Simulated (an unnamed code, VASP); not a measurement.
## Two plane-wave programs on LiBe4

File INCAR:

```
ALGO     = Normal         # electronic algorithm
EDIFF    = 1E-7           # SCF threshold, eV
EDIFFG   = -0.08          # ionic threshold
ENCUT    = 750            # plane-wave cutoff, eV
GGA      = PE             # functional
GGA_COMPAT= F            
IBRION   = 2              # ionic algorithm
ISIF     = 3              # what is computed and relaxed
ISMEAR   = 0              # smearing method
LASPH    = T              # aspherical terms in the spheres
LCHARG   = F              # write CHGCAR
LREAL    = F              # projectors in reciprocal space
LWAVE    = F              # write WAVECAR
NELM     = 120            # most SCF steps
NELMIN   = 4            
NSW      = 36             # ionic steps
PREC     = Accurate       # precision mode
SIGMA    = 0.2            # smearing width, eV
```

KPOINTS

```
k-points
0
Gamma
  5 5 5
```

File POSCAR:

```
LiBe4
1.0
   -2.1738336700      2.1738336700      2.1738336700
    2.1738336700     -2.1738336700      2.1738336700
    2.1738336700      2.1738336700     -2.1738336700
Li Be
1 4
Direct
    0.0000000000      0.0000000000      0.0000000000
    0.0000000000      0.0000000000      0.5000000000
    0.0000000000      0.5000000000      0.0000000000
    0.5000000000      0.0000000000      0.0000000000
    0.5000000000      0.5000000000      0.5000000000
```

Input for the unnamed code:

```yaml
crystal:
  lattice:
    - [-2.17383367, 2.17383367, 2.17383367]
    - [2.17383367, -2.17383367, 2.17383367]
    - [2.17383367, 2.17383367, -2.17383367]
  atoms:
    - { symbol: Li, position: [0.0, 0.0, 0.0] }
    - { symbol: Be, position: [0.0, 0.0, 0.5] }
    - { symbol: Be, position: [0.0, 0.5, 0.0] }
    - { symbol: Be, position: [0.5, 0.0, 0.0] }
    - { symbol: Be, position: [0.5, 0.5, 0.5] }
basis:
  ecutwfc: 420
kpoints:
  mp_grid: { grid: [5, 5, 5] }
hamiltonian:
  xc: pbe
scf:
  occupations: { method: gaussian, width: 0.2 }
  lower_state_search: "off"
output:
  forces: true
  stress: true
  eigenvalues: true
relax:
  adjacent_minimum: "off"
  f_tol: 0.08
  max_steps: 16
  cell: { stress_tol: 0.8 }
```

Change from the starting cell: species swapped into the CrGa4 type (Im-3m, No. 229).

Alike in both runs: task relaxation of cell and atoms; functional PBE; k mesh 5 × 5 × 5; occupations gaussian, width 0.2 eV; no spin polarisation.

|  | VASP | unnamed code |
| --- | --- | --- |
| version | VASP 6.6.1 | unnamed code |
| potentials or method | VASP PAW PBE potentials, release 64 (Li_sv, Be), cutoff 750 eV | scalar-relativistic, plane waves, PAW |
| valence electrons in the cell | 11 | 11 |

|  | VASP | unnamed code | unnamed code less VASP |
| --- | --- | --- | --- |
| gap on the k mesh at the Fermi level, each at its own relaxed structure (eV) | none | none | - |
| relaxed volume (Å³/atom) | 11.79 | 11.77 | -0.026 |
| relaxed length of the cell vector where the two differ most in proportion (Å) | 4.247 | 4.244 | -0.0031 |

A gap of «none» marks a metal or a gap that the smearing closes.

The k mesh is coarse, so the values compare programs but aren't converged. Noted on VASP's run: the volume moved by over 15 %.

Time and hardware:

- unnamed code: 3.6 s of wall time on 1 thread of an Arm Neoverse V1, started by `dft run input.yaml --threads 1 --pin off --max-ram 2560MiB --backend cpu --events-out ev --progress --plain --runs-dir out`.

Each time is that of a single run on a shared host, so it is rough. The unnamed code's time covers its whole relaxation, of 6 steps. The unnamed code was a development build.
